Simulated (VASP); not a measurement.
# Ga3As2P (P3m1) in VASP: further runs, part 2 of 2

VASP 6.6.1.

### 3 Single point, PBE

This run uses another cell than the first one, of 21.88 Å³/atom.

Input file INCAR:

```
SYSTEM = Ga3As2P
PREC     = Accurate       ! precision mode
ENCUT    = 520            ! plane-wave cutoff, eV
EDIFF    = 1E-6           ! SCF threshold, eV
ISMEAR   = 0              ! smearing method
SIGMA    = 0.01           ! smearing width, eV
LREAL    = .FALSE.        ! projectors in reciprocal space
LASPH    = .TRUE.         ! aspherical terms in the spheres
NELM     = 80             ! most SCF steps
ALGO     = Normal         ! electronic algorithm
ISIF     = 2              ! what is computed and relaxed
LWAVE    = .FALSE.        ! write WAVECAR
LCHARG   = .FALSE.        ! write CHGCAR
GGA      = PE             ! functional
NBANDS   = 36             ! bands
```

Input file KPOINTS:

```
regular mesh
0
G
  12 12 4
  0 0 0
```

Input file POSCAR:

```
Ga3As2P
1.0
    3.9572755293      0.0000000000      0.0000000000
   -1.9786377647      3.4271011382      0.0000000000
    0.0000000000      0.0000000000      9.6817786327
P As Ga
1 2 3
Direct
    0.0000000000      0.0000000000      0.0001135365
    0.3333333333      0.6666666667      0.3303854679
    0.6666666667      0.3333333333      0.6694581243
    0.3333333333      0.6666666667      0.0770846625
    0.6666666667      0.3333333333      0.4167669731
    0.0000000000      0.0000000000      0.7561912357
```

Potentials or basis: VASP PAW PBE potentials, release 64 (P, As, Ga_d).

Run with:

```sh
cat potpaw_PBE.64/P/POTCAR potpaw_PBE.64/As/POTCAR potpaw_PBE.64/Ga_d/POTCAR > POTCAR
mpirun -np 1 vasp_std > vasp.out
```

OUTCAR:

```text
SYSTEM = Ga3As2P
   PREC = Accurate
   ENCUT = 520
   EDIFF = 1E-6
   ISMEAR = 0
   LREAL = .FALSE.
   LASPH = .TRUE.
   NELM = 80
   ISIF = 2
   GGA = PE

 ion  position               nearest neighbor table
   1  0.000  0.000  0.000-   6 2.36   4 2.40   4 2.40   4 2.40
   2  0.333  0.667  0.330-   5 2.43   5 2.43   5 2.43   4 2.45
   3  0.667  0.333  0.669-   6 2.43   6 2.43   6 2.43   5 2.45
   4  0.333  0.667  0.077-   1 2.40   1 2.40   1 2.40   2 2.45
   5  0.667  0.333  0.417-   2 2.43   2 2.43   2 2.43   3 2.45
   6  0.000  0.000  0.756-   1 2.36   3 2.43   3 2.43   3 2.43

  LATTYP: Found a hexagonal cell.
 ALAT       =     3.9572755293
 C/A-ratio  =     2.4465768332

  Lattice vectors:

 A1 = (   3.9572755293,   0.0000000000,   0.0000000000)
 A2 = (  -1.9786377647,   3.4271011382,   0.0000000000)
 A3 = (   0.0000000000,   0.0000000000,   9.6817786327)

Analysis of symmetry for initial positions (statically):
=====================================================================
 Subroutine PRICEL returns:
 Original cell was already a primitive cell.

 Routine SETGRP: Setting up the symmetry group for a
 hexagonal supercell.

 Subroutine GETGRP returns: Found  6 space group operations
 (whereof  6 operations were pure point group operations)
 out of a pool of 24 trial point group operations.

The static configuration has the point symmetry C_3v.

Analysis of symmetry for dynamics (positions and initial velocities):
=====================================================================
 Subroutine PRICEL returns:
 Original cell was already a primitive cell.

 Routine SETGRP: Setting up the symmetry group for a
 hexagonal supercell.

 Subroutine GETGRP returns: Found  6 space group operations
 (whereof  6 operations were pure point group operations)
 out of a pool of 24 trial point group operations.

The dynamic configuration has the point symmetry C_3v.

 Subroutine INISYM returns: Found  6 space group operations
 (whereof  6 operations are pure point group operations),
 and found     1 'primitive' translations

----------------------------------------------------------------------------------------

                                     Primitive cell

  volume of cell :     131.3041

  direct lattice vectors                    reciprocal lattice vectors
     3.957275529  0.000000000  0.000000000     0.252699109  0.145895899  0.000000000
    -1.978637765  3.427101138  0.000000000     0.000000000  0.291791797  0.000000000
     0.000000000  0.000000000  9.681778633     0.000000000  0.000000000  0.103286807

  length of vectors
     3.957275529  3.957275529  9.681778633     0.291791797  0.291791797  0.103286807

  position of ions in fractional coordinates (direct lattice)
     0.000000000  0.000000000  0.000113537
     0.333333333  0.666666667  0.330385468
     0.666666667  0.333333333  0.669458124
     0.333333333  0.666666667  0.077084662
     0.666666667  0.333333333  0.416766973
     0.000000000  0.000000000  0.756191236

  ion indices of the primitive-cell ions
   primitive index   ion index
                 1           1
                 2           2
                 3           3
                 4           4
                 5           5
                 6           6

----------------------------------------------------------------------------------------

 KPOINTS: regular mesh

Automatic generation of k-mesh.
 Grid dimensions read from file:
 generate k-points for:   12   12    4

 Generating k-lattice:

  Cartesian coordinates                     Fractional coordinates (reciprocal lattice)
     0.021058259  0.012157992  0.000000000     0.083333333  0.000000000  0.000000000
     0.000000000  0.024315983  0.000000000     0.000000000  0.083333333  0.000000000
     0.000000000  0.000000000  0.025821702     0.000000000  0.000000000  0.250000000

  Length of vectors
     0.024315983  0.024315983  0.025821702

  Shift w.r.t. Gamma in fractional coordinates (k-lattice)
     0.000000000  0.000000000  0.000000000

 Subroutine IBZKPT returns following result:
 ===========================================

 Found     69 irreducible k-points:

 Following reciprocal coordinates:
            Coordinates               Weight
  0.000000  0.000000  0.000000      1.000000
  0.083333  0.000000  0.000000      6.000000
  0.166667  0.000000  0.000000      6.000000
  0.250000  0.000000  0.000000      6.000000
  0.333333  0.000000  0.000000      6.000000
  0.416667 -0.000000  0.000000      6.000000
[... 16 lines left out ...]
  0.166667  0.000000  0.250000      6.000000
  0.000000  0.166667  0.250000      6.000000
 [... further k-points ...]
   k-points           NKPTS =     69   k-points in BZ     NKDIM =     69   number of bands    NBANDS=     36
   number of dos      NEDOS =    301   number of ions     NIONS =      6
   total plane-waves  NPLWV =  64800
   dimension x,y,z NGX =    30 NGY =   30 NGZ =   72
   dimension x,y,z NGXF=    60 NGYF=   60 NGZF=  144
   ions per type =               1   2   3
   NGX,Y,Z   is equivalent  to a cutoff of  12.60, 12.60, 12.36 a.u.
   NGXF,Y,Z  is equivalent  to a cutoff of  25.21, 25.21, 24.73 a.u.
 SYSTEM =  Ga3As2P
   PREC   = accura    normal or accurate (medium, high low for compatibility)
   ISTART =      0    job   : 0-new  1-cont  2-samecut
   ICHARG =      2    charge: 1-file 2-atom 10-const
   ISPIN  =      1    spin polarized calculation?
   LNONCOLLINEAR =      F non collinear calculations
   LSORBIT =      F    spin-orbit coupling
   LASPH  =      T    aspherical Exc in radial PAW
   ENCUT  =  520.0 eV  38.22 Ry    6.18 a.u.   7.36  7.36 18.00*2*pi/ulx,y,z
   NELM   =     80;   NELMIN=  2; NELMDL= -5     # of ELM steps
   EDIFF  = 0.1E-05   stopping-criterion for ELM
   LREAL  =      F    real-space projection
[... 7 lines left out ...]
   TEBEG  =    0.0;   TEEND  =   0.0 temperature during run
   PSTRESS=    0.0 pullay stress
   NELECT =      54.0000    total number of electrons
   NUPDOWN=      -1.0000    fix difference up-down
   EMIN   =  10.00;   EMAX   =-10.00  energy-range for DOS
   EFERMI =   0.00;   METHOD = LEGACY
   ISMEAR =     0;   SIGMA  =   0.01  broadening in eV -4-tet -1-fermi 0-gaus
   EFERMI_NEDOS =   21; number of points for ismear=-14 and -15
   IALGO  =     38    algorithm
   IMIX   =      4    mixing-type and parameters
     AMIX     =   0.40;   BMIX     =  1.00
     AMIX_MAG =   1.60;   BMIX_MAG =  1.00
  volume/ion in A,a.u.               =      21.88       147.68
  Fermi-wavevector in a.u.,A,eV,Ry     =   1.217437  2.300623 20.165926  1.482154
  Thomas-Fermi vector in A             =   2.352758
   LORBIT       =      0    0 simple, 1 ext, 2 COOP (PROOUT), +10 PAW based schemes
   GGA     = PE    functional components
   LHFCALC =     F    Hartree Fock is set to
   AEXX    =    0.0000 exact exchange contribution
   IVDW    =     0    specifies the selected vdW correction
   LEPSILON=     F    determine dielectric tensor
   LRPA    =     F    only Hartree local field effects (RPA)
 non-spin polarized calculation
 Gauss-broadening in eV      SIGMA  =   0.01
  energy-cutoff  :      520.00
  volume of cell :      131.30
 maximum number of plane-waves:      3595
 NGX is ok and might be reduce to    30
   NGX = 15   NGY = 15   NGZ = 37

 number of electron      54.0000018 magnetization

 Free energy of the ion-electron system (eV)
  ---------------------------------------------------
  ext. energy  EPLUGINS =         0.00000000
  ---------------------------------------------------
  free energy    TOTEN  =       -25.57560460 eV

  energy without entropy =      -25.57560460  energy(sigma->0) =      -25.57560460

 E-fermi :   4.2767     XC(G=0):  -9.6499

 val. band max:        4.1872575621   @ k =   0.0000   0.0000   0.0000
 cond. band min:       5.0006025720   @ k =   0.0000   0.0000   0.0000
 fundamental gap:      0.8133450100
 Fermi energy:         4.2767353464

 k-point     1 :       0.0000    0.0000    0.0000
  band No.  band energies     occupation
      1     -10.7355      2.00000
      2     -10.6746      2.00000
      3     -10.6746      2.00000
      4     -10.6243      2.00000
      5     -10.6075      2.00000
      6     -10.6075      2.00000
[... 925 lines left out ...]
     35       9.1653      0.00000
     36       9.5047      0.00000

 [... further k-points ...]

------------------------ aborting loop because EDIFF is reached ----------------------------------------

  FORCE on cell =-STRESS in cart. coord.  units (eV):
  Direction    XX          YY          ZZ          XY          YZ          ZX
  --------------------------------------------------------------------------------------
  -------------------------------------------------------------------------------------
  Total        2.2499867      2.2499867      2.4235016     -0.0000000      0.0000000      0.0000000
  in kB       27.4544136     27.4544136     29.5716480     -0.0000000      0.0000000      0.0000000
  external PRESSURE =      28.1601584 kB  Pullay stress =       0.0000000 kB

 VOLUME and BASIS-vectors are now :
 -----------------------------------------------------------------------------
  energy-cutoff  :      520.00
  volume of cell :      131.30
      direct lattice vectors                 reciprocal lattice vectors
     3.957275529  0.000000000  0.000000000     0.252699109  0.145895899  0.000000000
    -1.978637765  3.427101138  0.000000000     0.000000000  0.291791797  0.000000000
     0.000000000  0.000000000  9.681778633     0.000000000  0.000000000  0.103286807

 POSITION                                       TOTAL-FORCE (eV/Angst)
 -----------------------------------------------------------------------------------
      0.00000      0.00000      0.00110         0.000000     -0.000000      0.022804
     -0.00000      2.28473      3.19872         0.000000      0.000000     -0.017394
      1.97864      1.14237      6.48155        -0.000000     -0.000000     -0.006825
     -0.00000      2.28473      0.74632         0.000000     -0.000000     -0.065618
      1.97864      1.14237      4.03505         0.000000     -0.000000      0.009772
      0.00000      0.00000      7.32128        -0.000000      0.000000      0.057262
 -----------------------------------------------------------------------------------
    total drift:                               -0.000004      0.000002     -0.000391

  FREE ENERGIE OF THE ION-ELECTRON SYSTEM (eV)
  ---------------------------------------------------
  free  energy   TOTEN  =       -25.5756046014 eV

  energy  without entropy=      -25.5756046014  energy(sigma->0) =      -25.57560460
```

It took 2.7 min on 1 thread of Intel Xeon 6975P-C (Granite Rapids), shared host; peak memory 0.42 GiB.

Results:

| Property | Result |
| --- | --- |
| Free energy | -25.5756 eV |
| Pressure | 2.8 GPa |
| Largest force | 0.066 eV/Å |
| Band gap on the k mesh | 0.81 eV |

Forces on the atoms (eV/Å):
```
P    0.000  0.000  0.023
As   0.000  0.000 -0.017
As   0.000  0.000 -0.007
Ga   0.000  0.000 -0.066
Ga   0.000  0.000  0.010
Ga   0.000  0.000  0.057
```

Stress tensor (GPa, compression positive):
```
2.75 0.00 0.00
0.00 2.75 0.00
0.00 0.00 2.96
```

A k mesh can miss the band edges.

### 4 Single point, r2SCAN

This run uses another cell than the first one, of 21.88 Å³/atom.

POSCAR is that of step 3.

Input file INCAR.step1:

```
  ALGO = Normal
  EDIFF = 1E-4
  ENCUT = 520
  GGA = PE
  ISMEAR = 0
  LASPH = T
  LCHARG = F
  LREAL = F
  LWAVE = T
  NBANDS = 36
  NELM = 60
  PREC = Accurate
  SIGMA = 0.01
```

Input file INCAR.step2:

```
  ALGO = Normal
  EDIFF = 1E-6
  ENCUT = 520
  ISIF = 2
  ISMEAR = 0
  ISTART = 1
  LASPH = T
  LCHARG = F
  LMIXTAU = T
  LREAL = F
  LWAVE = F
  METAGGA = R2SCAN
  NBANDS = 36
  NELM = 60
  PREC = Accurate
  SIGMA = 0.01
```

Input file KPOINTS:

```
k-points
0
Gamma
  12 12 4
```

Potentials or basis: VASP PAW PBE potentials, release 64 (P, As, Ga_d).

Run with:

```sh
cat potpaw_PBE.64/P/POTCAR potpaw_PBE.64/As/POTCAR potpaw_PBE.64/Ga_d/POTCAR > POTCAR
cp INCAR.step1 INCAR
mpirun -np 1 vasp_std > vasp.out
cp INCAR.step2 INCAR
mpirun -np 1 vasp_std > vasp.out
```

OUTCAR:

```text
EDIFF = 1E-6
   ENCUT = 520
   ISIF = 2
   ISMEAR = 0
   ISTART = 1
   LASPH = T
   LREAL = F
   METAGGA = R2SCAN
   NELM = 60
   PREC = Accurate

 ion  position               nearest neighbor table
   1  0.000  0.000  0.000-   6 2.36   4 2.40   4 2.40   4 2.40
   2  0.333  0.667  0.330-   5 2.43   5 2.43   5 2.43   4 2.45
   3  0.667  0.333  0.669-   6 2.43   6 2.43   6 2.43   5 2.45
   4  0.333  0.667  0.077-   1 2.40   1 2.40   1 2.40   2 2.45
   5  0.667  0.333  0.417-   2 2.43   2 2.43   2 2.43   3 2.45
   6  0.000  0.000  0.756-   1 2.36   3 2.43   3 2.43   3 2.43

  LATTYP: Found a hexagonal cell.
 ALAT       =     3.9572755293
 C/A-ratio  =     2.4465768332

  Lattice vectors:

 A1 = (   3.9572755293,   0.0000000000,   0.0000000000)
 A2 = (  -1.9786377647,   3.4271011382,   0.0000000000)
 A3 = (   0.0000000000,   0.0000000000,   9.6817786327)

Analysis of symmetry for initial positions (statically):
=====================================================================
 Subroutine PRICEL returns:
 Original cell was already a primitive cell.

 Routine SETGRP: Setting up the symmetry group for a
[... 181 lines left out ...]
 fundamental gap:      1.2838821216
 Fermi energy:         3.9945901084

 k-point     1 :       0.0000    0.0000    0.0000
  band No.  band energies     occupation
      1     -11.4150      2.00000
      2     -11.3482      2.00000
      3     -11.3482      2.00000
      4     -11.2917      2.00000
      5     -11.2696      2.00000
      6     -11.2696      2.00000
[... 925 lines left out ...]
     35       9.3534      0.00000
     36       9.6538      0.00000

 [... further k-points ...]

------------------------ aborting loop because EDIFF is reached ----------------------------------------

  FORCE on cell =-STRESS in cart. coord.  units (eV):
  Direction    XX          YY          ZZ          XY          YZ          ZX
  --------------------------------------------------------------------------------------
  -------------------------------------------------------------------------------------
  Total        0.0209261      0.0209261      0.1767052     -0.0000000     -0.0000000     -0.0000000
  in kB        0.2553414      0.2553414      2.1561631     -0.0000000     -0.0000000     -0.0000000
  external PRESSURE =       0.8889486 kB  Pullay stress =       0.0000000 kB

 VOLUME and BASIS-vectors are now :
 -----------------------------------------------------------------------------
  energy-cutoff  :      520.00
  volume of cell :      131.30
      direct lattice vectors                 reciprocal lattice vectors
     3.957275529  0.000000000  0.000000000     0.252699109  0.145895899  0.000000000
    -1.978637765  3.427101138  0.000000000     0.000000000  0.291791797  0.000000000
     0.000000000  0.000000000  9.681778633     0.000000000  0.000000000  0.103286807

 POSITION                                       TOTAL-FORCE (eV/Angst)
 -----------------------------------------------------------------------------------
      0.00000      0.00000      0.00110        -0.000000      0.000000      0.005422
     -0.00000      2.28473      3.19872        -0.000000     -0.000000      0.002265
      1.97864      1.14237      6.48155        -0.000000      0.000000      0.005030
     -0.00000      2.28473      0.74632        -0.000000      0.000000     -0.015889
      1.97864      1.14237      4.03505         0.000000      0.000000     -0.006764
      0.00000      0.00000      7.32128        -0.000000      0.000000      0.009935
 -----------------------------------------------------------------------------------
    total drift:                               -0.000030      0.000020     -0.019576

  FREE ENERGIE OF THE ION-ELECTRON SYSTEM (eV)
  ---------------------------------------------------
  free  energy   TOTEN  =       -75.5249067056 eV

  energy  without entropy=      -75.5249067056  energy(sigma->0) =      -75.52490671
```

OUTCAR.step1:

```text
EDIFF = 1E-4
   ENCUT = 520
   GGA = PE
   ISMEAR = 0
[... 1174 lines left out ...]
      1.97864      1.14237      6.48155        -0.000000      0.000000     -0.006799
     -0.00000      2.28473      0.74632         0.000000      0.000000     -0.066384
      1.97864      1.14237      4.03505         0.000000      0.000000      0.009921
      0.00000      0.00000      7.32128         0.000000     -0.000000      0.058167
 -----------------------------------------------------------------------------------
    total drift:                               -0.000004      0.000002      0.000470

  FREE ENERGIE OF THE ION-ELECTRON SYSTEM (eV)
  ---------------------------------------------------
  free  energy   TOTEN  =       -25.5755904260 eV

  energy  without entropy=      -25.5755904260  energy(sigma->0) =      -25.57559043
```

Run time: 9.5 min. Hardware: 1 thread of Intel Xeon 6975P-C (Granite Rapids), shared host; peak memory 0.46 GiB.

What came out:

```
Free energy            : -75.5249 eV
Pressure               : 0.1 GPa
Largest force          : 0.016 eV/Å
Band gap on the k mesh : 1.28 eV
```

Forces on the atoms (eV/Å):
```
P    0.000  0.000  0.005
As   0.000  0.000  0.002
As   0.000  0.000  0.005
Ga   0.000  0.000 -0.016
Ga   0.000  0.000 -0.007
Ga   0.000  0.000  0.010
```

Stress tensor (GPa, compression positive):
```
0.03 0.00 0.00
0.00 0.03 0.00
0.00 0.00 0.22
```

Levels at points of the mesh, in eV from the valence-band top:
| k point | band 23 | band 24 | band 25 | band 26 | band 27 | band 28 | band 29 | band 30 | band 31 | band 32 |
| --- | --- | --- | --- | --- | --- | --- | --- | --- | --- | --- |
| (0.00, 0.00, 0.00) | -0.82 | -0.82 | -0.08 | 0.00 | 0.00 | 1.28 | 1.57 | 1.88 | 3.97 | 3.97 |
| (0.50, 0.00, 0.00) | -2.89 | -2.72 | -2.67 | -1.85 | -1.62 | 1.72 | 1.90 | 2.66 | 2.84 | 4.80 |
| (0.00, 0.00, 0.50) | -1.37 | -0.54 | -0.54 | -0.26 | -0.26 | 1.42 | 2.11 | 2.32 | 4.36 | 4.36 |
| (0.50, 0.00, 0.50) | -3.41 | -2.72 | -2.37 | -1.24 | -1.21 | 1.49 | 1.98 | 2.31 | 3.67 | 3.70 |

Caveat: the PAW data sets were made with another functional, which shifts forces and pressure a little.

### 5 The runs side by side

| level | cell | k mesh | gap on the mesh (eV) | pressure (GPa) | largest force (eV/Å) |
| --- | --- | --- | --- | --- | --- |
| PBE | a = 4.044, b = 4.044, c = 9.911 Å, angles 90.0, 90.0, 120.0°, 6 atoms, atomic positions A | 6 × 6 × 2 | 0.31 | -1.7 | 0.03 |
| PBE | a = 3.957, b = 3.957, c = 9.682 Å, angles 90.0, 90.0, 120.0°, 6 atoms, atomic positions B | 12 × 12 × 4 | 0.81 | 2.8 | 0.07 |
| r2SCAN | a = 3.957, b = 3.957, c = 9.682 Å, angles 90.0, 90.0, 120.0°, 6 atoms, atomic positions B | 12 × 12 × 4 | 1.28 | 0.1 | 0.02 |

Alike in all rows: task single point; potentials or basis VASP PAW PBE potentials, release 64 (P, As, Ga_d); no spin polarisation; cutoff (eV) 520; smearing gaussian 0.01 eV.

Caveats: semilocal functionals underestimate gaps, and a narrow one can read as zero (at least some runs); the PAW data sets were made with another functional, which shifts forces and pressure a little (at least some runs).

Absolute energies hang on the potentials; compare differences alone.
